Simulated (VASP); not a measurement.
# Al4BSbP2 (P-1) in VASP: single point with PBE

Aim: the single point of Al4BSbP2 with PBE.

Program: VASP 6.6.1. These are calculated values, not measurements. Logs are shortened: lines on timing, memory, paths and dates and some standing lists are left out, and cuts for length are marked.

## 1. The cell of the first run

The typed cell holds 8 atoms: a = 3.425 Å, b = 7.096 Å, c = 6.183 Å, α = 113.91°, β = 89.97°, γ = 90.01°.

The cell was generated, and may not be a known phase.

## 2. Single point, PBE

INCAR

```
PREC     = Accurate       # precision mode
ENCUT    = 500            # plane-wave cutoff, eV
EDIFF    = 1E-6           # SCF threshold, eV
ISMEAR   = 0              # smearing method
SIGMA    = 0.2            # smearing width, eV
LREAL    = F              # projectors in reciprocal space
LASPH    = T              # aspherical terms in the spheres
NELM     = 120            # most SCF steps
ALGO     = Normal         # electronic algorithm
ISIF     = 2              # what is computed and relaxed
LWAVE    = F              # write WAVECAR
LCHARG   = F              # write CHGCAR
GGA      = PE             # functional
NBANDS   = 25             # bands
GGA_COMPAT= F
```

KPOINTS

```
regular mesh
0
Gamma
  5 3 3
```

POSCAR

```
Al4BSbP2
1.0
    3.4242877654      0.0154134696      0.0395173531
   -0.0313870259      7.0946767942     -0.1082593149
   -0.0517902435     -2.4199890847      5.6898834910
Al B Sb P
4 1 1 2
Direct
    0.0002914931      0.3036751661      0.7668126372
    0.9997085069      0.6963248339      0.2331873628
    0.4998949951      0.6663909532      0.7884190530
    0.5001050049      0.3336090468      0.2115809470
    0.5000000000      0.5000000000      0.0000000000
    0.0000000000      0.0000000000      0.0000000000
    0.0000000000      0.5000000000      0.5000000000
    0.5000000000      0.0000000000      0.5000000000
```

Potentials or basis: VASP PAW PBE potentials, release 64 (Al, B, Sb, P).

Launch:

```
$ cat potpaw_PBE.64/Al/POTCAR potpaw_PBE.64/B/POTCAR potpaw_PBE.64/Sb/POTCAR potpaw_PBE.64/P/POTCAR > POTCAR
$ mpirun -np 1 vasp_std > vasp.out
```

OUTCAR:

```text
PREC = Accurate
   ENCUT = 500
   EDIFF = 1E-6
   ISMEAR = 0
   LREAL = F
   LASPH = T
   NELM = 120
   ISIF = 2
   GGA = PE

 ion  position               nearest neighbor table
   1  0.000  0.304  0.767-   5 2.31   5 2.31   7 2.55   8 2.72   8 2.72   6 3.04   3 3.05   3 3.05
                             2 3.09   4 3.17   4 3.17
   2  1.000  0.696  0.233-   5 2.31   5 2.31   7 2.55   8 2.72   8 2.72   6 3.04   4 3.05   4 3.05
                             1 3.09   3 3.17   3 3.17
   3  0.500  0.666  0.788-   5 2.09   7 2.41   7 2.41   6 2.78   6 2.78   1 3.05   1 3.05   2 3.17
                             2 3.17
   4  0.500  0.334  0.212-   5 2.09   7 2.41   7 2.41   6 2.78   6 2.78   2 3.05   2 3.05   1 3.17
                             1 3.17
   5  0.500  0.500  0.000-   3 2.09   4 2.09   1 2.31   2 2.31   1 2.31   2 2.31
   6  0.000  0.000  0.000-   3 2.78   4 2.78   4 2.78   3 2.78   2 3.04   1 3.04
   7  0.000  0.500  0.500-   4 2.41   3 2.41   4 2.41   3 2.41   2 2.55   1 2.55
   8  0.500  0.000  0.500-   1 2.72   2 2.72   1 2.72   2 2.72

  LATTYP: Found a triclinic cell.
 ALAT       =     6.1833488936
 B/A-ratio  =     1.1475289952
 C/A-ratio  =     0.5538342612
 COS(alpha) =     0.0000988819
 COS(beta)  =     0.0004818851
 COS(gamma) =     0.4053251667

  Lattice vectors:

 A1 = (  -0.0517902435,  -2.4199890847,   5.6898834910)
 A2 = (   0.0313870259,  -7.0946767942,   0.1082593149)
 A3 = (   3.4242877654,   0.0154134696,   0.0395173531)

Analysis of symmetry for initial positions (statically):
=====================================================================
 Subroutine PRICEL returns:
 Original cell was already a primitive cell.

 Routine SETGRP: Setting up the symmetry group for a
 triclinic supercell.

 Subroutine GETGRP returns: Found  2 space group operations
 (whereof  2 operations were pure point group operations)
 out of a pool of  2 trial point group operations.

The static configuration has the point symmetry S_2 .

Analysis of symmetry for dynamics (positions and initial velocities):
=====================================================================
 Subroutine PRICEL returns:
 Original cell was already a primitive cell.

 Routine SETGRP: Setting up the symmetry group for a
 triclinic supercell.

 Subroutine GETGRP returns: Found  2 space group operations
 (whereof  2 operations were pure point group operations)
 out of a pool of  2 trial point group operations.

The dynamic configuration has the point symmetry S_2 .

 Subroutine INISYM returns: Found  2 space group operations
 (whereof  2 operations are pure point group operations),
 and found     1 'primitive' translations

----------------------------------------------------------------------------------------

                                     Primitive cell

  volume of cell :     137.3545

  direct lattice vectors                    reciprocal lattice vectors
     3.424287765  0.015413470  0.039517353     0.291988242  0.001341021  0.003228080
    -0.031387026  7.094676794 -0.108259315    -0.001334739  0.141865359  0.060325224
    -0.051790243 -2.419989085  5.689883491    -0.002053311  0.002689906  0.176875889

  length of vectors
     3.424550466  7.095572143  6.183348894     0.292009165  0.154164504  0.176908258

  position of ions in fractional coordinates (direct lattice)
     0.000291493  0.303675166  0.766812637
     0.999708507  0.696324834  0.233187363
     0.499894995  0.666390953  0.788419053
     0.500105005  0.333609047  0.211580947
     0.500000000  0.500000000  0.000000000
     0.000000000  0.000000000  0.000000000
     1.000000000  0.500000000  0.500000000
     0.500000000  0.000000000  0.500000000

  ion indices of the primitive-cell ions
   primitive index   ion index
                 1           1
                 2           2
                 3           3
                 4           4
                 5           5
                 6           6
                 7           7
                 8           8

----------------------------------------------------------------------------------------

 KPOINTS: regular mesh

Automatic generation of k-mesh.
 Grid dimensions read from file:
 generate k-points for:    5    3    3

 Generating k-lattice:

  Cartesian coordinates                     Fractional coordinates (reciprocal lattice)
     0.058397648  0.000268204  0.000645616     0.200000000 -0.000000000  0.000000000
    -0.000444913  0.047288453  0.020108408     0.000000000  0.333333333  0.000000000
    -0.000684437  0.000896635  0.058958630     0.000000000  0.000000000  0.333333333

  Length of vectors
     0.058401833  0.051388168  0.058969419

  Shift w.r.t. Gamma in fractional coordinates (k-lattice)
     0.000000000  0.000000000  0.000000000

 Subroutine IBZKPT returns following result:
 ===========================================

 Found     23 irreducible k-points:

 Following reciprocal coordinates:
            Coordinates               Weight
  0.000000  0.000000  0.000000      1.000000
  0.200000 -0.000000  0.000000      2.000000
  0.400000 -0.000000  0.000000      2.000000
 -0.000000  0.333333 -0.000000      2.000000
  0.200000  0.333333 -0.000000      2.000000
  0.400000  0.333333 -0.000000      2.000000
[... 15 lines left out ...]
 -0.400000 -0.333333  0.333333      2.000000
 -0.200000 -0.333333  0.333333      2.000000
   k-points           NKPTS =     23   k-points in BZ     NKDIM =     23   number of bands    NBANDS=     25
   number of dos      NEDOS =    301   number of ions     NIONS =      8
   total plane-waves  NPLWV =  72576
   dimension x,y,z NGX =    28 NGY =   54 NGZ =   48
   dimension x,y,z NGXF=    56 NGYF=  108 NGZF=   96
   ions per type =               4   1   1   2
   NGX,Y,Z   is equivalent  to a cutoff of  13.59, 12.65, 12.91 a.u.
   NGXF,Y,Z  is equivalent  to a cutoff of  27.19, 25.30, 25.81 a.u.
 SYSTEM =  unknown system
   PREC   = accura    normal or accurate (medium, high low for compatibility)
   ISTART =      0    job   : 0-new  1-cont  2-samecut
   ICHARG =      2    charge: 1-file 2-atom 10-const
   ISPIN  =      1    spin polarized calculation?
   LNONCOLLINEAR =      F non collinear calculations
   LSORBIT =      F    spin-orbit coupling
   LASPH  =      T    aspherical Exc in radial PAW
   ENCUT  =  500.0 eV  36.75 Ry    6.06 a.u.   6.24 12.94 11.27*2*pi/ulx,y,z
   NELM   =    120;   NELMIN=  2; NELMDL= -5     # of ELM steps
   EDIFF  = 0.1E-05   stopping-criterion for ELM
   LREAL  =      F    real-space projection
   EDIFFG = 0.1E-04   stopping-criterion for IOM
   NSW    =      0    number of steps for IOM
   IBRION =     -1    ionic relax: 0-MD 1-quasi-New 2-CG
   NFREE  =      0    steps in history (QN), initial steepest desc. (CG)
   ISIF   =      2    stress and relaxation
   ISYM   =      2    0-nonsym 1-usesym 2-fastsym
   POTIM  = 0.5000    time-step for ionic-motion
   TEBEG  =    0.0;   TEEND  =   0.0 temperature during run
   PSTRESS=    0.0 pullay stress
   NELECT =      30.0000    total number of electrons
   NUPDOWN=      -1.0000    fix difference up-down
   EMIN   =  10.00;   EMAX   =-10.00  energy-range for DOS
   EFERMI =   0.00;   METHOD = LEGACY
   ISMEAR =     0;   SIGMA  =   0.20  broadening in eV -4-tet -1-fermi 0-gaus
   EFERMI_NEDOS =   21; number of points for ismear=-14 and -15
   IALGO  =     38    algorithm
   IMIX   =      4    mixing-type and parameters
     AMIX     =   0.40;   BMIX     =  1.00
     AMIX_MAG =   1.60;   BMIX_MAG =  1.00
  volume/ion in A,a.u.               =      17.17       115.86
  Fermi-wavevector in a.u.,A,eV,Ry     =   0.985903  1.863087 13.224933  0.972005
  Thomas-Fermi vector in A             =   2.117245
   LORBIT       =      0    0 simple, 1 ext, 2 COOP (PROOUT), +10 PAW based schemes
   GGA     = PE    functional components
   LHFCALC =     F    Hartree Fock is set to
   AEXX    =    0.0000 exact exchange contribution
   IVDW    =     0    specifies the selected vdW correction
   LEPSILON=     F    determine dielectric tensor
   LRPA    =     F    only Hartree local field effects (RPA)
 non-spin polarized calculation
 Gauss-broadening in eV      SIGMA  =   0.20
  energy-cutoff  :      500.00
  volume of cell :      137.35
 maximum number of plane-waves:      3501
 NGX is ok and might be reduce to    28

 number of electron      30.0000000 magnetization

 Free energy of the ion-electron system (eV)
  ---------------------------------------------------
  ext. energy  EPLUGINS =         0.00000000
  ---------------------------------------------------
  free energy    TOTEN  =       -35.96849407 eV

  energy without entropy =      -35.90718271  energy(sigma->0) =      -35.93783839

 E-fermi :   7.2931     XC(G=0): -10.2183

 val. band max:        7.2872161358   @ k =   0.4000  -0.0000   0.3333
 cond. band min:       7.3496082264   @ k =  -0.4000  -0.3333   0.3333
 fundamental gap:      0.0623920905
 Fermi energy:         7.2931038006

 k-point     1 :       0.0000    0.0000    0.0000
  band No.  band energies     occupation
      1      -5.5832      2.00000
      2      -3.6269      2.00000
      3      -2.3189      2.00000
      4      -1.2521      2.00000
      5      -0.6175      2.00000
      6       0.1173      2.00000
[... 17 lines left out ...]
     24      12.0023      0.00000
     25      12.6407      0.00000

 k-point     2 :       0.2000   -0.0000    0.0000
  band No.  band energies     occupation
      1      -5.1475      2.00000
      2      -3.2379      2.00000
      3      -1.9831      2.00000
      4      -0.8921      2.00000
      5      -0.1358      2.00000
      6       0.5852      2.00000
[... 17 lines left out ...]
     24      12.7631      0.00000
     25      13.4897      0.00000

 k-point     3 :       0.4000   -0.0000    0.0000
  band No.  band energies     occupation
      1      -4.0135      2.00000
      2      -2.4018      2.00000
      3      -1.4661      2.00000
      4      -0.4903      2.00000
      5       1.2263      2.00000
      6       1.2369      2.00000
[... 17 lines left out ...]
     24      12.3845      0.00000
     25      12.6291      0.00000

 k-point     4 :      -0.0000    0.3333   -0.0000
  band No.  band energies     occupation
      1      -5.3378      2.00000
      2      -4.1818      2.00000
      3      -2.4743      2.00000
      4      -1.6362      2.00000
      5       0.3059      2.00000
      6       1.4471      2.00000
[... 17 lines left out ...]
     24      12.2957      0.00000
     25      13.0764      0.00000
[... 449 lines left out ...]
 k-point    21 :       0.4000   -0.3333    0.3333
  band No.  band energies     occupation
      1      -3.8191      2.00000
      2      -2.3730      2.00000
      3      -1.6865      2.00000
      4      -0.7270      2.00000
      5       0.2731      2.00000
      6       1.3871      2.00000
[... 17 lines left out ...]
     24      11.6637      0.00000
     25      12.6615      0.00000

 k-point    22 :      -0.4000   -0.3333    0.3333
  band No.  band energies     occupation
      1      -3.8187      2.00000
      2      -2.3722      2.00000
      3      -1.6884      2.00000
      4      -0.7274      2.00000
      5       0.2706      2.00000
      6       1.3909      2.00000
[... 17 lines left out ...]
     24      11.6628      0.00000
     25      12.6607      0.00000

 k-point    23 :      -0.2000   -0.3333    0.3333
  band No.  band energies     occupation
      1      -4.8581      2.00000
      2      -3.3090      2.00000
      3      -2.6806      2.00000
      4      -1.8654      2.00000
      5       1.1568      2.00000
      6       1.7704      2.00000
[... 17 lines left out ...]
     24      12.9796      0.00000
     25      13.3842      0.00000

------------------------ aborting loop because EDIFF is reached ----------------------------------------

  FORCE on cell =-STRESS in cart. coord.  units (eV):
  Direction    XX          YY          ZZ          XY          YZ          ZX
  --------------------------------------------------------------------------------------
  -------------------------------------------------------------------------------------
  Total        0.1504827      0.6996365      0.0105355     -0.0043862      0.0319148     -0.0085486
  in kB        1.7553118      8.1609389      0.1228914     -0.0511635      0.3722716     -0.0997149
  external PRESSURE =       3.3463807 kB  Pullay stress =       0.0000000 kB

 VOLUME and BASIS-vectors are now :
 -----------------------------------------------------------------------------
  energy-cutoff  :      500.00
  volume of cell :      137.35
      direct lattice vectors                 reciprocal lattice vectors
     3.424287765  0.015413470  0.039517353     0.291988242  0.001341021  0.003228080
    -0.031387026  7.094676794 -0.108259315    -0.001334739  0.141865359  0.060325224
    -0.051790243 -2.419989085  5.689883491    -0.002053311  0.002689906  0.176875889

 POSITION                                       TOTAL-FORCE (eV/Angst)
 -----------------------------------------------------------------------------------
     -0.04825      0.29880      4.33021        -0.001858      0.065590     -0.009670
      3.38936      4.39130      1.29093         0.001858     -0.065590      0.009670
      1.65004      2.82757      4.43362         0.001851     -0.066805     -0.056042
      1.69107      1.86253      1.18752        -0.001851      0.066805      0.056042
      1.69645      3.55505     -0.03437        -0.000000     -0.000000      0.000000
      0.00000      0.00000      0.00000        -0.000000     -0.000000      0.000000
     -0.04159      2.33734      2.79081        -0.000000     -0.000000     -0.000000
      1.68625     -1.20229      2.86470        -0.000000     -0.000000      0.000000
 -----------------------------------------------------------------------------------
    total drift:                               -0.000000      0.000000      0.000000

  FREE ENERGIE OF THE ION-ELECTRON SYSTEM (eV)
  ---------------------------------------------------
  free  energy   TOTEN  =       -35.9684940748 eV

  energy  without entropy=      -35.9071827133  energy(sigma->0) =      -35.93783839
```

Wall time 60 s (1 thread of Intel Xeon 8481C, shared host); peak memory 0.29 GiB.

Results:

```yaml
Free_energy: -35.9685 eV
Pressure: 0.3 GPa
Largest_force: 0.087 eV/Å
Band_gap_on_the_k_mesh: zero (bands 15 and 16 overlap by 1.93 eV)
```

Forces in eV/Å, atoms in the order of the input:
```
Al  -0.002  0.066 -0.010
Al   0.002 -0.066  0.010
Al   0.002 -0.067 -0.056
Al  -0.002  0.067  0.056
B    0.000  0.000  0.000
Sb   0.000  0.000  0.000
P    0.000  0.000  0.000
P    0.000  0.000  0.000
```

Levels at points of the mesh, in eV from the Fermi level:
| k point | band 11 | band 12 | band 13 | band 14 | band 15 | band 16 | band 17 | band 18 | band 19 | band 20 |
| --- | --- | --- | --- | --- | --- | --- | --- | --- | --- | --- |
| (0.00, 0.00, 0.00) | -0.50 | -0.36 | -0.07 | 0.16 | 0.74 | 1.39 | 2.13 | 2.14 | 2.29 | 2.39 |

Caveat: the k points lie up to 0.37 Å⁻¹ apart, too coarse for converged energies and pressures of a metal; spin-orbit coupling is left out, which moves the levels of the heavy elements.

The gap in the log of VASP goes by the Fermi energy; the results here count the filled bands.